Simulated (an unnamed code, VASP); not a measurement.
**EuOs: VASP beside the unnamed code**

File INCAR:

```
SYSTEM = EuOs
  PREC = Accurate
  ENCUT = 690
  EDIFF = 1E-6
  ISMEAR = 0
  SIGMA = 0.05
  LREAL = .FALSE.
  LASPH = .TRUE.
  NELM = 300
  ALGO = All
  ISIF = 2
  LWAVE = .FALSE.
  LCHARG = .FALSE.
  ISPIN = 2
  MAGMOM = 0.5 0
  LORBIT = 11
  LMAXMIX = 6
  GGA = PE
  NBANDS = 24
  GGA_COMPAT = .FALSE.
  ISEARCH = 1
  KPAR = 4
```

The input KPOINTS:

```
regular mesh
0
G
  10 10 10
  0 0 0
```

File POSCAR:

```
EuOs
1.0
    3.4560940622      0.0000000000      0.0000000000
    0.0000000000      3.4560940622      0.0000000000
    0.0000000000      0.0000000000      3.4560940622
Eu Os
1 1
Direct
    0.0000000000      0.0000000000      0.0000000000
    0.5000000000      0.5000000000      0.5000000000
```

Input for the unnamed code:

```yaml
crystal:
  lattice:
    - [3.4560940622, 0.0, 0.0]
    - [0.0, 3.4560940622, 0.0]
    - [0.0, 0.0, 3.4560940622]
  atoms:
    - { symbol: Eu, position: [0.0, 0.0, 0.0], spin: 0.5 }
    - { symbol: Os, position: [0.5, 0.5, 0.5] }
basis:
  ecutwfc: 420
  ecutrho_ratio: 4
kpoints:
  mp_grid: { grid: [10, 10, 10] }
hamiltonian:
  xc: pbe
scf:
  occupations: { method: gaussian, width: 0.05 }
output:
  forces: true
  stress: true
  eigenvalues: true
  populations: true
magnetization:
  spin_polarized: true
```

Alike in both runs: task single point; functional PBE; k mesh 10 × 10 × 10; occupations gaussian, width 0.05 eV; collinear spin.

```csv
,VASP,unnamed code
version,VASP 6.6.1,unnamed code
potentials or method,"VASP PAW PBE potentials, release 64 (Eu, Os)","scalar-relativistic, plane waves, PAW"
plane-wave cutoff (eV),690,420
valence electrons in the cell,25,33
```

|  | VASP | unnamed code | unnamed code less VASP |
| --- | --- | --- | --- |
| gap on the k mesh at the Fermi level (eV) | none | none | - |
| pressure (GPa) | 0.3 | 0.0 | -0.21 |
| net moment per atom (μB) | 2.90 | 2.89 | -0.002 |
| size of the moment on the site where the two differ most (μB) | 6.26 | 6.37 | +0.111 |

Site moments also hang on the region over which each program counts them. A gap of «none» marks a metal or a gap that the smearing closes. VASP's potentials hold 25 valence electrons a cell and the unnamed code's 33, so a difference there can come from the potentials and not from the codes. The unnamed code's warnings: given moment on shells.

Spin-orbit coupling is off throughout.

Run times:

|  | VASP | unnamed code |
| --- | --- | --- |
| wall time | not given | 8.7 s |
| run on | 4 cores (one MPI rank each) | 2 threads |
| processor | Intel Xeon Platinum 8375C (Ice Lake) | Arm Neoverse V2 |
| launch command | `mpirun -np 4 vasp_std > vasp.out` | `dft run input.yaml --threads 2 --pin off --max-ram 2662MiB --backend cpu --events-out ev --progress --plain --runs-dir out` |

Each run was timed once on a host shared with other jobs, which can slow it. A run may also have computed things that aren't shown. The unnamed code was a development build.
